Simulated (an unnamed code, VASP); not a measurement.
SnO: VASP beside the unnamed code

```
CELL_PARAMETERS angstrom
3.10341 0.00000 0.00000
0.00000 3.10341 0.00000
0.00000 0.00000 3.10341
ATOMIC_POSITIONS crystal
Sn 0.00000 0.00000 0.00000
O 0.50000 0.50000 0.50000
```

Alike in both runs: task single point; functional PBE0; k mesh 6 × 6 × 6; no spin polarisation.

```csv
,VASP,unnamed code
version,VASP 6.6.1,unnamed code
potentials or method,"VASP PAW PBE potentials, release 64 (Sn_d, O)","plane waves, PAW"
plane-wave cutoff (eV),520,420
occupations,"gaussian, width 0.01 eV",fixed
valence electrons in the cell,20,20
```

|  | VASP | unnamed code | unnamed code less VASP |
| --- | --- | --- | --- |
| gap on the k mesh at the Fermi level (eV) | 1.34 | 1.24 | -0.095 |
| pressure (GPa) | -0.7 | -0.8 | -0.05 |

The unnamed code's warnings: stress exchange threshold loose, stress scf threshold loose.
